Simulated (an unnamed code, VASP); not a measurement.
## Na: VASP beside the unnamed code

Contents of INCAR:

```
PREC = Accurate ; ENCUT = 520
EDIFF = 1E-7 ; ISMEAR = 0
SIGMA = 0.15 ; LREAL = F
LASPH = T ; NELM = 80
ALGO = Fast ; ISIF = 2
LWAVE = F ; LCHARG = F
GGA = PS ; NBANDS = 10
```

The input KPOINTS:

```
Automatic mesh
0
Gamma
  16 16 16
```

The input POSCAR:

```
Na
1.0
   -1.7704000000      1.7704000000      2.7427000000
    1.7704000000     -1.7704000000      2.7427000000
    1.7704000000      1.7704000000     -2.7427000000
Na
1
Direct
    0.0000000000      0.0000000000      0.0000000000
```

Input for the unnamed code:

```yaml
crystal:
  lattice:
    - [-1.7704, 1.7704, 2.7427]
    - [1.7704, -1.7704, 2.7427]
    - [1.7704, 1.7704, -2.7427]
  atoms:
    - { symbol: Na, position: [0.0, 0.0, 0.0] }
basis:
  ecutwfc: 520.0
kpoints:
  mp_grid: { grid: [16, 16, 16] }
hamiltonian:
  xc: pbesol
scf:
  occupations: { method: gaussian, width: 0.15 }
output:
  forces: true
  stress: true
  eigenvalues: true
```

Alike in both runs: task single point; functional PBEsol; k mesh 16 × 16 × 16; occupations gaussian, width 0.15 eV; no spin polarisation.

```csv
,VASP,unnamed code
version,VASP 6.6.1,unnamed code
potentials or method,"VASP PAW PBE potentials, release 64 (Na_pv)","scalar-relativistic, plane waves, PAW"
plane-wave cutoff (eV),520,520
valence electrons in the cell,7,9
```

|  | VASP | unnamed code | unnamed code less VASP |
| --- | --- | --- | --- |
| gap on the k mesh at the Fermi level (eV) | none | none | - |
| pressure (GPa) | 0.5 | 0.5 | -0.02 |
| traceless stress, the component that is largest in VASP (GPa) | -0.26 | -0.26 | +0.002 |

VASP's potentials were made for PBE, not for PBEsol. A gap of «none» marks a metal or a gap that the smearing closes. VASP's potentials hold 7 valence electrons a cell and the unnamed code's 9, so a difference there can come from the potentials and not from the codes.

Run times:

- unnamed code: 7.3 s of wall time on 1 thread of an Arm Neoverse V1, started by `dft run input.yaml --threads 1 --pin off --max-ram 2048MiB --backend cpu --events-out ev --progress --plain --runs-dir out`.

Each time is that of a single run on a shared host, so it is rough. A run may also have computed things that aren't shown. The unnamed code was a development build.
